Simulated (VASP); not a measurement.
# Al in VASP: notebook

The runs below take Al through single point, with PBEsol.

Everything below comes from runs of VASP 6.6.1. Logs are shortened: lines on timing, memory, paths and dates and some standing lists are left out, and cuts for length are marked.

**1. The cell of the first run**

The cell holds a slab with vacuum, 5 atoms: a = 2.840 Å, b = 2.840 Å, c = 25.274 Å, α = 90.00°, β = 90.00°, γ = 120.00°.

**2. Single point, PBEsol**

The input, INCAR:

```
SYSTEM = Al
  PREC = Accurate
  ENCUT = 520
  EDIFF = 1E-6
  ISMEAR = -1
  SIGMA = 0.1
  LREAL = .FALSE.
  LASPH = .TRUE.
  NELM = 80
  ALGO = Normal
  ISIF = 2
  LWAVE = .FALSE.
  LCHARG = .FALSE.
  LDIPOL = .TRUE.
  IDIPOL = 3
  DIPOL = 0.5 0.5 0.500
  GGA = PS
  NBANDS = 16
```

The input, KPOINTS:

```
regular mesh
0
G
  15 15 1
  0 0 0
```

The input, POSCAR:

```
Al
1.0
    2.8395982910      0.0000000000      0.0000000000
   -1.4197991455      2.4591642566      0.0000000000
    0.0000000000      0.0000000000     25.2741000000
Al
5
Direct
    0.8333333330      0.1666666670      0.3165297840
    0.1666666670      0.8333333330      0.4082648917
    0.5000000000      0.5000000000      0.5000000000
    0.8333333330      0.1666666670      0.5917351083
    0.1666666670      0.8333333330      0.6834702160
```

Potentials or basis: VASP PAW PBE potentials, release 64 (Al).

Started as:

```
> cat potpaw_PBE.64/Al/POTCAR > POTCAR
> mpirun -np 1 vasp_std > vasp.out
```

OUTCAR:

```text
SYSTEM = Al
   PREC = Accurate
   ENCUT = 520
   EDIFF = 1E-6
   ISMEAR = -1
   LREAL = .FALSE.
   LASPH = .TRUE.
   NELM = 80
   ISIF = 2
   GGA = PS

 ion  position               nearest neighbor table
   1  0.833  0.167  0.317-   2 2.84   2 2.84   2 2.84
   2  0.167  0.833  0.408-   1 2.84   1 2.84   1 2.84   3 2.84   3 2.84   3 2.84
   3  0.500  0.500  0.500-   2 2.84   4 2.84   2 2.84   4 2.84   2 2.84   4 2.84
   4  0.833  0.167  0.592-   5 2.84   5 2.84   5 2.84   3 2.84   3 2.84   3 2.84
   5  0.167  0.833  0.683-   4 2.84   4 2.84   4 2.84

  LATTYP: Found a hexagonal cell.
 ALAT       =     2.8395982910
 C/A-ratio  =     8.9005899462

  Lattice vectors:

 A1 = (   2.8395982910,   0.0000000000,   0.0000000000)
 A2 = (  -1.4197991455,   2.4591642566,   0.0000000000)
 A3 = (   0.0000000000,   0.0000000000,  25.2741000000)

Analysis of symmetry for initial positions (statically):
=====================================================================
 Subroutine PRICEL returns:
 Original cell was already a primitive cell.

 Routine SETGRP: Setting up the symmetry group for a
 hexagonal supercell.

 Subroutine GETGRP returns: Found 12 space group operations
 (whereof  4 operations were pure point group operations)
 out of a pool of 24 trial point group operations.

The static configuration has the point symmetry C_2h.
 The point group associated with its full space group is D_3d.

Analysis of symmetry for dynamics (positions and initial velocities):
=====================================================================
 Subroutine PRICEL returns:
 Original cell was already a primitive cell.

 Routine SETGRP: Setting up the symmetry group for a
 hexagonal supercell.

 Subroutine GETGRP returns: Found 12 space group operations
 (whereof  4 operations were pure point group operations)
 out of a pool of 24 trial point group operations.

The dynamic configuration has the point symmetry C_2h.
 The point group associated with its full space group is D_3d.

 Subroutine INISYM returns: Found 12 space group operations
 (whereof  4 operations are pure point group operations),
 and found     1 'primitive' translations

----------------------------------------------------------------------------------------

                                     Primitive cell

  volume of cell :     176.4900

  direct lattice vectors                    reciprocal lattice vectors
     2.839598291  0.000000000  0.000000000     0.352162488  0.203321107  0.000000000
    -1.419799146  2.459164257  0.000000000     0.000000000  0.406642215  0.000000000
     0.000000000  0.000000000 25.274100000     0.000000000  0.000000000  0.039566196

  length of vectors
     2.839598291  2.839598291 25.274100000     0.406642215  0.406642215  0.039566196

  position of ions in fractional coordinates (direct lattice)
     0.833333333  0.166666667  0.316529784
     0.166666667  0.833333333  0.408264892
     0.500000000  0.500000000  0.500000000
     0.833333333  0.166666667  0.591735108
     0.166666667  0.833333333  0.683470216

  ion indices of the primitive-cell ions
   primitive index   ion index
                 1           1
                 2           2
                 3           3
                 4           4
                 5           5

----------------------------------------------------------------------------------------

 KPOINTS: regular mesh

Automatic generation of k-mesh.
 Grid dimensions read from file:
 generate k-points for:   15   15    1

 Generating k-lattice:

  Cartesian coordinates                     Fractional coordinates (reciprocal lattice)
     0.023477499  0.013554740  0.000000000     0.066666667  0.000000000  0.000000000
     0.000000000  0.027109481  0.000000000     0.000000000  0.066666667  0.000000000
     0.000000000  0.000000000  0.039566196     0.000000000  0.000000000  1.000000000

  Length of vectors
     0.027109481  0.027109481  0.039566196

  Shift w.r.t. Gamma in fractional coordinates (k-lattice)
     0.000000000  0.000000000  0.000000000

 Subroutine IBZKPT returns following result:
 ===========================================

 Found     27 irreducible k-points:

 Following reciprocal coordinates:
            Coordinates               Weight
  0.000000  0.000000  0.000000      1.000000
  0.066667 -0.000000  0.000000      6.000000
  0.133333  0.000000  0.000000      6.000000
  0.200000  0.000000  0.000000      6.000000
  0.266667  0.000000  0.000000      6.000000
  0.333333  0.000000  0.000000      6.000000
[... 16 lines left out ...]
  0.333333  0.200000  0.000000     12.000000
  0.400000  0.200000  0.000000      6.000000
 [... further k-points ...]
   k-points           NKPTS =     27   k-points in BZ     NKDIM =     27   number of bands    NBANDS=     16
   number of dos      NEDOS =    301   number of ions     NIONS =      5
   total plane-waves  NPLWV = 110592
   dimension x,y,z NGX =    24 NGY =   24 NGZ =  192
   dimension x,y,z NGXF=    48 NGYF=   48 NGZF=  384
   ions per type =               5
   NGX,Y,Z   is equivalent  to a cutoff of  14.05, 14.05, 12.63 a.u.
   NGXF,Y,Z  is equivalent  to a cutoff of  28.10, 28.10, 25.26 a.u.
 SYSTEM =  Al
   PREC   = accura    normal or accurate (medium, high low for compatibility)
   ISTART =      0    job   : 0-new  1-cont  2-samecut
   ICHARG =      2    charge: 1-file 2-atom 10-const
   ISPIN  =      1    spin polarized calculation?
   LNONCOLLINEAR =      F non collinear calculations
   LSORBIT =      F    spin-orbit coupling
   LASPH  =      T    aspherical Exc in radial PAW
   ENCUT  =  520.0 eV  38.22 Ry    6.18 a.u.   5.28  5.28 46.99*2*pi/ulx,y,z
   NELM   =     80;   NELMIN=  2; NELMDL= -5     # of ELM steps
   EDIFF  = 0.1E-05   stopping-criterion for ELM
   LREAL  =      F    real-space projection
   EDIFFG = 0.1E-04   stopping-criterion for IOM
   NSW    =      0    number of steps for IOM
   IBRION =     -1    ionic relax: 0-MD 1-quasi-New 2-CG
   NFREE  =      0    steps in history (QN), initial steepest desc. (CG)
   ISIF   =      2    stress and relaxation
   ISYM   =      2    0-nonsym 1-usesym 2-fastsym
   POTIM  = 0.5000    time-step for ionic-motion
   TEBEG  =    0.0;   TEEND  =   0.0 temperature during run
   PSTRESS=    0.0 pullay stress
   NELECT =      15.0000    total number of electrons
   NUPDOWN=      -1.0000    fix difference up-down
   EMIN   =  10.00;   EMAX   =-10.00  energy-range for DOS
   EFERMI =   0.00;   METHOD = LEGACY
   ISMEAR =    -1;   SIGMA  =   0.10  broadening in eV -4-tet -1-fermi 0-gaus
   EFERMI_NEDOS =   21; number of points for ismear=-14 and -15
   IALGO  =     38    algorithm
   IMIX   =      4    mixing-type and parameters
     AMIX     =   0.40;   BMIX     =  1.00
     AMIX_MAG =   1.60;   BMIX_MAG =  1.00
  volume/ion in A,a.u.               =      35.30       238.20
  Fermi-wavevector in a.u.,A,eV,Ry     =   0.719778  1.360183  7.048910  0.518080
  Thomas-Fermi vector in A             =   1.809061
   LORBIT       =      0    0 simple, 1 ext, 2 COOP (PROOUT), +10 PAW based schemes
   GGA     = PS    functional components
   LHFCALC =     F    Hartree Fock is set to
   AEXX    =    0.0000 exact exchange contribution
   IVDW    =     0    specifies the selected vdW correction
   LEPSILON=     F    determine dielectric tensor
   LRPA    =     F    only Hartree local field effects (RPA)
 non-spin polarized calculation
  energy-cutoff  :      520.00
  volume of cell :      176.49
 maximum number of plane-waves:      4785
 NGX is ok and might be reduce to    24

 number of electron      15.0000000 magnetization

 dipolmoment           0.000000      0.000000      0.000000 electrons x Angstroem

 Free energy of the ion-electron system (eV)
  ---------------------------------------------------
  ext. energy  EPLUGINS =         0.00000000
  ---------------------------------------------------
  free energy    TOTEN  =       -19.64953976 eV

  energy without entropy =      -19.58085359  energy(sigma->0) =      -19.61519667

 E-fermi :   1.5480     XC(G=0):  -5.4700

 val. band max:        1.5379019321   @ k =   0.1333   0.1333   0.0000
 cond. band min:       1.5804454622   @ k =   0.4000   0.0667   0.0000
 fundamental gap:      0.0425435301
 Fermi energy:         1.5480366005

 k-point     1 :       0.0000    0.0000    0.0000
  band No.  band energies     occupation
      1      -9.4862      2.00000
      2      -8.7791      2.00000
      3      -7.6379      2.00000
      4      -6.0873      2.00000
      5      -4.1375      2.00000
      6      -2.1098      2.00000
[... 8 lines left out ...]
     15       9.9095      0.00000
     16      12.6068      0.00000

 k-point     2 :       0.0667   -0.0000    0.0000
  band No.  band energies     occupation
      1      -9.3777      2.00000
      2      -8.6710      2.00000
      3      -7.5304      2.00000
      4      -5.9806      2.00000
      5      -4.0310      2.00000
      6      -2.0080      2.00000
[... 8 lines left out ...]
     15       9.9946      0.00000
     16      10.5475      0.00000

 k-point     3 :       0.1333    0.0000    0.0000
  band No.  band energies     occupation
      1      -9.0525      2.00000
      2      -8.3471      2.00000
      3      -7.2086      2.00000
      4      -5.6613      2.00000
      5      -3.7122      2.00000
      6      -1.7032      2.00000
[... 8 lines left out ...]
     15       8.6882      0.00000
     16       9.5565      0.00000
[... 362 lines left out ...]
 k-point    23 :       0.3333    0.2000    0.0000
  band No.  band energies     occupation
      1      -4.2666      2.00000
      2      -3.5852      2.00000
      3      -2.4930      2.00000
      4      -1.2333      2.00000
      5      -1.0115      2.00000
      6      -0.5197      2.00000
[... 8 lines left out ...]
     15       5.3126      0.00000
     16       5.5320      0.00000

 k-point    24 :       0.4000    0.2000    0.0000
  band No.  band energies     occupation
      1      -2.8354      2.00000
      2      -2.8011      2.00000
      3      -2.1827      2.00000
      4      -2.1094      2.00000
      5      -1.2314      2.00000
      6      -0.9424      2.00000
[... 8 lines left out ...]
     15       4.4824      0.00000
     16       5.2094      0.00000

 [... further k-points ...]

------------------------ aborting loop because EDIFF is reached ----------------------------------------

 vacuum level on the upper side and lower side of the slab       (xc-potential included)        -0.129        -0.129

  FORCE on cell =-STRESS in cart. coord.  units (eV):
  Direction    XX          YY          ZZ          XY          YZ          ZX
  --------------------------------------------------------------------------------------
  -------------------------------------------------------------------------------------
  Total       -1.3982748     -1.3982748      0.7588205      0.0000000     -0.0000000      0.0000000
  in kB      -12.6935464    -12.6935464      6.8885763      0.0000000     -0.0000000      0.0000000
  external PRESSURE =      -6.1661722 kB  Pullay stress =       0.0000000 kB

 VOLUME and BASIS-vectors are now :
 -----------------------------------------------------------------------------
  energy-cutoff  :      520.00
  volume of cell :      176.49
      direct lattice vectors                 reciprocal lattice vectors
     2.839598291  0.000000000  0.000000000     0.352162488  0.203321107  0.000000000
    -1.419799146  2.459164257  0.000000000     0.000000000  0.406642215  0.000000000
     0.000000000  0.000000000 25.274100000     0.000000000  0.000000000  0.039566196

 POSITION                                       TOTAL-FORCE (eV/Angst)
 -----------------------------------------------------------------------------------
      2.12970      0.40986      8.00001         0.000000      0.000000     -0.105783
     -0.70990      2.04930     10.31853        -0.000000      0.000000      0.047475
      0.70990      1.22958     12.63705         0.000000     -0.000000      0.000000
      2.12970      0.40986     14.95557        -0.000000     -0.000000     -0.047475
     -0.70990      2.04930     17.27409         0.000000     -0.000000      0.105783
 -----------------------------------------------------------------------------------
    total drift:                                0.000000      0.000000     -0.000000

  FREE ENERGIE OF THE ION-ELECTRON SYSTEM (eV)
  ---------------------------------------------------
  free  energy   TOTEN  =       -19.6495397558 eV

  energy  without entropy=      -19.5808535856  energy(sigma->0) =      -19.61519667

 vacuum level on the upper side and lower side of the slab         5.622         5.622
```

Run time: 2.6 min. Hardware: 1 thread of AMD EPYC 7R43 (Zen 3), shared host; peak memory 0.28 GiB.

Results:

* Free energy: -19.6495 eV
* Largest force: 0.106 eV/Å
* Band gap on the k mesh: zero (an odd number of electrons rules out a gap without spin polarisation)

Forces in eV/Å, atoms in the order of the input:
```
Al   0.000  0.000 -0.106
Al   0.000  0.000  0.047
Al   0.000  0.000  0.000
Al   0.000  0.000 -0.047
Al   0.000  0.000  0.106
```

Levels at points of the mesh, in eV from the Fermi level:
```tsv
k point	band 5	band 6	band 7	band 8	band 9	band 10
(0.00, 0.00, 0.00)	-5.69	-3.66	-1.20	1.19	3.08	4.10
```

Caveat: the PAW data sets were made with another functional, which shifts forces and pressure a little.

(Part 1 of 2 ends here.)

The gap in the log of VASP goes by the Fermi energy; the results here count the filled bands.